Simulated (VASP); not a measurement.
# HfCS2O in VASP: single point with PBE+D3(BJ)

Aim: the single point of HfCS2O with PBE+D3(BJ).

All numbers are computed with VASP 6.6.1; they aren't measurements. Logs are shortened: lines on timing, memory, paths and dates and some standing lists are left out, and cuts for length are marked.

## Step 1: The cell of the first run

The cell holds a slab with vacuum, 5 atoms: a = 3.513 Å, b = 3.513 Å, c = 22.090 Å, α = 90.00°, β = 90.00°, γ = 120.00°.

## Step 2: Single point, PBE+D3(BJ)

Contents of INCAR:

```
  PREC = Accurate
  ENCUT = 520
  EDIFF = 1E-6
  ISMEAR = 0
  SIGMA = 0.05
  LREAL = False
  LASPH = True
  NELM = 120
  ALGO = Normal
  ISIF = 2
  LWAVE = False
  LCHARG = False
  LDIPOL = True
  IDIPOL = 3
  DIPOL = 0.5 0.5 0.354
  GGA = PE
  IVDW = 12
  NBANDS = 24
  GGA_COMPAT = False
  NELMDL = -8
```

Contents of KPOINTS:

```
regular mesh
0
Gamma
  9 9 1
```

Contents of POSCAR:

```
HfCS2O
1.0
    3.5128933307      0.0000000000      0.0000000000
   -1.7564466654      3.0422548652      0.0000000000
    0.0000000000      0.0000000000     22.0900026297
Hf S O C
1 2 1 1
Direct
    0.0000000000      0.0000000000      0.2521503238
    0.3333333333      0.6666666667      0.3232232585
    0.3333333333      0.6666666667      0.1810773890
    0.3333333333      1.0000000000      0.4816659739
    0.3333333333      1.0000000000      0.5337257232
```

Potentials or basis: VASP PAW PBE potentials, release 64 (Hf_pv, S, O, C).

Started as:

```sh
$ cat potpaw_PBE.64/Hf_pv/POTCAR potpaw_PBE.64/S/POTCAR potpaw_PBE.64/O/POTCAR potpaw_PBE.64/C/POTCAR > POTCAR
$ mpirun -np 1 vasp_std > vasp.out
```

OUTCAR:

```text
PREC = Accurate
   ENCUT = 520
   EDIFF = 1E-6
   ISMEAR = 0
   LREAL = False
   LASPH = True
   NELM = 120
   ISIF = 2
   GGA = PE
   IVDW = 12
   NELMDL = -8
 IVDW          = 12

 ion  position               nearest neighbor table
   1  0.000  0.000  0.252-   2 2.56   2 2.56   2 2.56   3 2.56   3 2.56   3 2.56
   2  0.333  0.667  0.323-   1 2.56   1 2.56   1 2.56
   3  0.333  0.667  0.181-   1 2.56   1 2.56   1 2.56
   4  0.333  0.000  0.482-   5 1.15
   5  0.333  0.000  0.534-   4 1.15

  LATTYP: Found a hexagonal cell.
 ALAT       =     3.5128933307
 C/A-ratio  =     6.2882645586

  Lattice vectors:

 A1 = (   3.5128933307,   0.0000000000,   0.0000000000)
 A2 = (  -1.7564466654,   3.0422548652,   0.0000000000)
 A3 = (   0.0000000000,   0.0000000000,  22.0900026297)

Analysis of symmetry for initial positions (statically):
=====================================================================
 Subroutine PRICEL returns:
 Original cell was already a primitive cell.

 Routine SETGRP: Setting up the symmetry group for a
 hexagonal supercell.

 Subroutine GETGRP returns: Found  1 space group operations
 (whereof  1 operations were pure point group operations)
 out of a pool of 24 trial point group operations.

The static configuration has the point symmetry C_1 .

Analysis of symmetry for dynamics (positions and initial velocities):
=====================================================================
 Subroutine PRICEL returns:
 Original cell was already a primitive cell.

 Routine SETGRP: Setting up the symmetry group for a
 hexagonal supercell.

 Subroutine GETGRP returns: Found  1 space group operations
 (whereof  1 operations were pure point group operations)
 out of a pool of 24 trial point group operations.

The dynamic configuration has the point symmetry C_1 .

 Subroutine INISYM returns: Found  1 space group operations
 (whereof  1 operations are pure point group operations),
 and found     1 'primitive' translations

----------------------------------------------------------------------------------------

                                     Primitive cell

  volume of cell :     236.0784

  direct lattice vectors                    reciprocal lattice vectors
     3.512893331  0.000000000  0.000000000     0.284665632  0.164351779  0.000000000
    -1.756446665  3.042254865  0.000000000     0.000000000  0.328703558  0.000000000
     0.000000000  0.000000000 22.090002630     0.000000000  0.000000000  0.045269347

  length of vectors
     3.512893331  3.512893331 22.090002630     0.328703558  0.328703558  0.045269347

  position of ions in fractional coordinates (direct lattice)
     0.000000000  0.000000000  0.252150324
     0.333333333  0.666666667  0.323223259
     0.333333333  0.666666667  0.181077389
     0.333333333  0.000000000  0.481665974
     0.333333333  0.000000000  0.533725723

  ion indices of the primitive-cell ions
   primitive index   ion index
                 1           1
                 2           2
                 3           3
                 4           4
                 5           5

----------------------------------------------------------------------------------------

 KPOINTS: regular mesh

Automatic generation of k-mesh.
 Grid dimensions read from file:
 generate k-points for:    9    9    1

 Generating k-lattice:

  Cartesian coordinates                     Fractional coordinates (reciprocal lattice)
     0.031629515  0.018261309  0.000000000     0.111111111  0.000000000  0.000000000
     0.000000000  0.036522618  0.000000000     0.000000000  0.111111111  0.000000000
     0.000000000  0.000000000  0.045269347     0.000000000  0.000000000  1.000000000

  Length of vectors
     0.036522618  0.036522618  0.045269347

  Shift w.r.t. Gamma in fractional coordinates (k-lattice)
     0.000000000  0.000000000  0.000000000

 Subroutine IBZKPT returns following result:
 ===========================================

 Found     41 irreducible k-points:

 Following reciprocal coordinates:
            Coordinates               Weight
  0.000000  0.000000  0.000000      1.000000
  0.111111  0.000000  0.000000      2.000000
  0.000000  0.111111  0.000000      2.000000
 -0.111111  0.111111  0.000000      2.000000
  0.222222  0.000000  0.000000      2.000000
  0.000000  0.222222  0.000000      2.000000
[... 16 lines left out ...]
  0.333333  0.111111  0.000000      2.000000
 -0.111111  0.444444  0.000000      2.000000
 [... further k-points ...]
   k-points           NKPTS =     41   k-points in BZ     NKDIM =     41   number of bands    NBANDS=     24
   number of dos      NEDOS =    301   number of ions     NIONS =      5
   total plane-waves  NPLWV = 131712
   dimension x,y,z NGX =    28 NGY =   28 NGZ =  168
   dimension x,y,z NGXF=    56 NGYF=   56 NGZF=  336
   ions per type =               1   2   1   1
   NGX,Y,Z   is equivalent  to a cutoff of  13.25, 13.25, 12.64 a.u.
   NGXF,Y,Z  is equivalent  to a cutoff of  26.50, 26.50, 25.29 a.u.
 SYSTEM =  unknown system
   PREC   = accura    normal or accurate (medium, high low for compatibility)
   ISTART =      0    job   : 0-new  1-cont  2-samecut
   ICHARG =      2    charge: 1-file 2-atom 10-const
   ISPIN  =      1    spin polarized calculation?
   LNONCOLLINEAR =      F non collinear calculations
   LSORBIT =      F    spin-orbit coupling
   LASPH  =      T    aspherical Exc in radial PAW
   ENCUT  =  520.0 eV  38.22 Ry    6.18 a.u.   6.53  6.53 41.07*2*pi/ulx,y,z
   NELM   =    120;   NELMIN=  2; NELMDL= -8     # of ELM steps
   EDIFF  = 0.1E-05   stopping-criterion for ELM
   LREAL  =      F    real-space projection
   EDIFFG = 0.1E-04   stopping-criterion for IOM
   NSW    =      0    number of steps for IOM
   IBRION =     -1    ionic relax: 0-MD 1-quasi-New 2-CG
   NFREE  =      0    steps in history (QN), initial steepest desc. (CG)
   ISIF   =      2    stress and relaxation
   ISYM   =      2    0-nonsym 1-usesym 2-fastsym
   POTIM  = 0.5000    time-step for ionic-motion
   TEBEG  =    0.0;   TEEND  =   0.0 temperature during run
   PSTRESS=    0.0 pullay stress
   NELECT =      32.0000    total number of electrons
   NUPDOWN=      -1.0000    fix difference up-down
   EMIN   =  10.00;   EMAX   =-10.00  energy-range for DOS
   EFERMI =   0.00;   METHOD = LEGACY
   ISMEAR =     0;   SIGMA  =   0.05  broadening in eV -4-tet -1-fermi 0-gaus
   EFERMI_NEDOS =   21; number of points for ismear=-14 and -15
   IALGO  =     38    algorithm
   IMIX   =      4    mixing-type and parameters
     AMIX     =   0.40;   BMIX     =  1.00
     AMIX_MAG =   1.60;   BMIX_MAG =  1.00
  volume/ion in A,a.u.               =      47.22       318.63
  Fermi-wavevector in a.u.,A,eV,Ry     =   0.840955  1.589174  9.622111  0.707205
  Thomas-Fermi vector in A             =   1.955421
   LORBIT       =      0    0 simple, 1 ext, 2 COOP (PROOUT), +10 PAW based schemes
   GGA     = PE    functional components
   LHFCALC =     F    Hartree Fock is set to
   AEXX    =    0.0000 exact exchange contribution
   IVDW    =    12    specifies the selected vdW correction
   LEPSILON=     F    determine dielectric tensor
   LRPA    =     F    only Hartree local field effects (RPA)
 non-spin polarized calculation
 Gauss-broadening in eV      SIGMA  =   0.05
  energy-cutoff  :      520.00
  volume of cell :      236.08
 maximum number of plane-waves:      6479
 NGX is ok and might be reduce to    28
   NGX = 13   NGY = 13   NGZ = 83

 dipolmoment           0.000000      0.000000     -0.001246 electrons x Angstroem

 number of electron      31.9999999 magnetization

 dipolmoment           0.000000      0.000000      0.020123 electrons x Angstroem

 Free energy of the ion-electron system (eV)
  ---------------------------------------------------
  ext. energy  EPLUGINS =         0.00000000
  ---------------------------------------------------
  free energy    TOTEN  =       -37.02482425 eV

  energy without entropy =      -37.02482425  energy(sigma->0) =      -37.02482425

 E-fermi :  -3.2204     XC(G=0):  -4.3947

 val. band max:       -3.4700432395   @ k =  -0.2222   0.1111   0.0000
 cond. band min:      -2.3740695808   @ k =   0.0000   0.4444   0.0000
 fundamental gap:      1.0959736586
 Fermi energy:        -3.2204412364

 k-point     1 :       0.0000    0.0000    0.0000
  band No.  band energies     occupation
      1     -33.6098      2.00000
      2     -33.5878      2.00000
      3     -33.5874      2.00000
      4     -26.2244      2.00000
      5     -16.0631      2.00000
      6     -14.6515      2.00000
[... 16 lines left out ...]
     23       1.7332      0.00000
     24       1.7332      0.00000

 k-point     2 :       0.1111    0.0000    0.0000
  band No.  band energies     occupation
      1     -33.6183      2.00000
      2     -33.6038      2.00000
      3     -33.5945      2.00000
      4     -26.2157      2.00000
      5     -15.9245      2.00000
      6     -14.6182      2.00000
[... 16 lines left out ...]
     23       1.6898      0.00000
     24       2.0139      0.00000

 k-point     3 :       0.0000    0.1111    0.0000
  band No.  band energies     occupation
      1     -33.6181      2.00000
      2     -33.6038      2.00000
      3     -33.5947      2.00000
      4     -26.2157      2.00000
      5     -15.9245      2.00000
      6     -14.6182      2.00000
[... 16 lines left out ...]
     23       1.6896      0.00000
     24       2.0134      0.00000

 k-point     4 :      -0.1111    0.1111    0.0000
  band No.  band energies     occupation
      1     -33.6185      2.00000
      2     -33.6038      2.00000
      3     -33.5944      2.00000
      4     -26.2157      2.00000
      5     -15.9245      2.00000
      6     -14.6182      2.00000
[... 16 lines left out ...]
     23       1.6896      0.00000
     24       2.0136      0.00000

 k-point     5 :       0.2222    0.0000    0.0000
  band No.  band energies     occupation
      1     -33.6952      2.00000
      2     -33.6121      2.00000
      3     -33.5885      2.00000
      4     -26.1938      2.00000
      5     -15.5569      2.00000
      6     -14.5299      2.00000
[... 16 lines left out ...]
     23       1.9427      0.00000
     24       3.3826      0.00000

 k-point     6 :       0.0000    0.2222    0.0000
  band No.  band energies     occupation
      1     -33.6950      2.00000
      2     -33.6123      2.00000
      3     -33.5885      2.00000
      4     -26.1938      2.00000
      5     -15.5569      2.00000
      6     -14.5299      2.00000
[... 16 lines left out ...]
     23       1.9423      0.00000
     24       3.3759      0.00000
[... 379 lines left out ...]
 k-point    21 :       0.1111    0.2222    0.0000
  band No.  band energies     occupation
      1     -33.7442      2.00000
      2     -33.6347      2.00000
      3     -33.5767      2.00000
      4     -26.1769      2.00000
      5     -15.2562      2.00000
      6     -14.4564      2.00000
[... 16 lines left out ...]
     23       2.4989      0.00000
     24       4.1044      0.00000

 k-point    22 :       0.3333   -0.1111    0.0000
  band No.  band energies     occupation
      1     -33.7446      2.00000
      2     -33.6343      2.00000
      3     -33.5767      2.00000
      4     -26.1769      2.00000
      5     -15.2562      2.00000
      6     -14.4565      2.00000
[... 16 lines left out ...]
     23       2.4974      0.00000
     24       4.1112      0.00000

 k-point    23 :       0.3333    0.1111    0.0000
  band No.  band energies     occupation
      1     -33.8089      2.00000
      2     -33.6567      2.00000
      3     -33.5623      2.00000
      4     -26.1560      2.00000
      5     -14.8571      2.00000
      6     -14.3597      2.00000
[... 16 lines left out ...]
     23       2.7886      0.00000
     24       3.7984      0.00000

 k-point    24 :      -0.1111    0.4444    0.0000
  band No.  band energies     occupation
      1     -33.8088      2.00000
      2     -33.6568      2.00000
      3     -33.5623      2.00000
      4     -26.1560      2.00000
      5     -14.8571      2.00000
      6     -14.3596      2.00000
[... 16 lines left out ...]
     23       2.7878      0.00000
     24       3.8075      0.00000

 [... further k-points ...]

------------------------ aborting loop because EDIFF is reached ----------------------------------------

 vacuum level on the upper side and lower side of the slab       (xc-potential included)         0.078        -0.271

 Edisp (eV)   -0.85566

 E8    (eV) :    -0.3641

  FORCE on cell =-STRESS in cart. coord.  units (eV):
  Direction    XX          YY          ZZ          XY          YZ          ZX
  --------------------------------------------------------------------------------------
  -------------------------------------------------------------------------------------
  Total      -0.19373    -0.18956    -1.24646    -0.00662     0.01955    -0.01167
  in kB      -1.31480    -1.28644    -8.45925    -0.04495     0.13267    -0.07919
  external pressure =       -3.69 kB  Pullay stress =        0.00 kB

 VOLUME and BASIS-vectors are now :
 -----------------------------------------------------------------------------
  energy-cutoff  :      520.00
  volume of cell :      236.08
      direct lattice vectors                 reciprocal lattice vectors
     3.512893331  0.000000000  0.000000000     0.284665632  0.164351779  0.000000000
    -1.756446665  3.042254865  0.000000000     0.000000000  0.328703558  0.000000000
     0.000000000  0.000000000 22.090002630     0.000000000  0.000000000  0.045269347

 POSITION                                       TOTAL-FORCE (eV/Angst)
 -----------------------------------------------------------------------------------
      0.00000      0.00000      5.57000         0.000285     -0.000497      0.013893
     -0.00000      2.02817      7.14000         0.004487     -0.008084     -0.055431
     -0.00000      2.02817      4.00000        -0.000909      0.001384      0.067621
      1.17096      0.00000     10.64000        -0.004982      0.009060      0.707683
      1.17096      0.00000     11.79000         0.001118     -0.001864     -0.733765
 -----------------------------------------------------------------------------------
    total drift:                                0.000642     -0.000032      0.000499

  FREE ENERGIE OF THE ION-ELECTRON SYSTEM (eV)
  ---------------------------------------------------
  free  energy   TOTEN  =       -37.8804847464 eV

  energy  without entropy=      -37.8804847464  energy(sigma->0) =      -37.88048475

 vacuum level on the upper side and lower side of the slab         3.706         3.350
```

It took 7.2 min on 1 thread of Intel Xeon 8259CL, shared host; peak memory 0.54 GiB.

Results:

```yaml
Free_energy: -37.8805 eV
Largest_force: 0.734 eV/Å
Band_gap_on_the_k_mesh: 1.10 eV (least direct gap 1.42 eV)
Dispersion_energy_per_atom: -0.171 eV
```

Forces on the atoms (eV/Å):
```
Hf   0.000  0.000  0.014
S    0.004 -0.008 -0.055
S   -0.001  0.001  0.068
O   -0.005  0.009  0.708
C    0.001 -0.002 -0.734
```

Caveat: spin-orbit coupling is left out, which moves the levels of the heavy elements.
